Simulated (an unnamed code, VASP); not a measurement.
**GaP in VASP and in the unnamed code**

Contents of INCAR:

```
  PREC = Accurate
  ENCUT = 500
  EDIFF = 1E-6
  ISMEAR = 0
  SIGMA = 0.02
  LREAL = False
  LASPH = True
  NELM = 120
  ALGO = Normal
  ISIF = 2
  LWAVE = False
  LCHARG = True
  GGA = PE
  LELF = True
  LVHAR = True
  NBANDS = 16
  GGA_COMPAT = False
```

Contents of KPOINTS:

```
Automatic mesh
0
Gamma
  12 12 12
```

POSCAR

```
GaP
1.0
    0.0000000000      2.6678565202      2.6678565202
    2.6678565202      0.0000000000      2.6678565202
    2.6678565202      2.6678565202      0.0000000000
Ga P
1 1
Direct
    0.0000000000      0.0000000000      0.0000000000
    0.2500000000      0.2500000000      0.2500000000
```

Input for the unnamed code:

```yaml
crystal:
  lattice:
    - [0.0, 2.6678565202, 2.6678565202]
    - [2.6678565202, 0.0, 2.6678565202]
    - [2.6678565202, 2.6678565202, 0.0]
  atoms:
    - { symbol: Ga, position: [0.0, 0.0, 0.0] }
    - { symbol: P, position: [0.25, 0.25, 0.25] }
basis:
  ecutwfc: 420
kpoints:
  mp_grid: { grid: [12, 12, 12] }
hamiltonian:
  xc: pbe
scf:
  occupations: { method: gaussian, width: 0.02 }
output:
  forces: true
  stress: true
  eigenvalues: true
```

Alike in both runs: task single point; functional PBE; k mesh 12 × 12 × 12; occupations gaussian, width 0.02 eV; no spin polarisation.

|  | VASP | unnamed code |
| --- | --- | --- |
| version | VASP 6.6.1 | unnamed code |
| potentials or method | VASP PAW PBE potentials, release 64 (Ga_d, P) | scalar-relativistic, plane waves, PAW |
| plane-wave cutoff (eV) | 500 | 420 |
| valence electrons in the cell | 18 | 18 |

The unnamed code gave:

| Quantity | Value |
| --- | --- |
| gap on the k mesh at the Fermi level (eV) | 1.47 |
| least direct gap on the mesh (eV) | 2.36 |
| pressure (GPa) | 8.9 |

Problem. What did VASP give for the same quantities?

Solution. gap on the k mesh at the Fermi level (eV): 1.47; least direct gap on the mesh (eV): 2.36; pressure (GPa): 8.8.

Cost of the runs:

- unnamed code: 3.7 s of wall time on 1 thread of an Intel Xeon at 2.3 GHz, started by `dft run input.yaml --threads 1 --pin off --max-ram 3072MiB --backend cpu --events-out ev --progress --plain --runs-dir out`.

Each run was timed once on a shared host, so it is rough. A time includes anything else that the run computed. The unnamed code was a development build. These times show the scale of the cost.
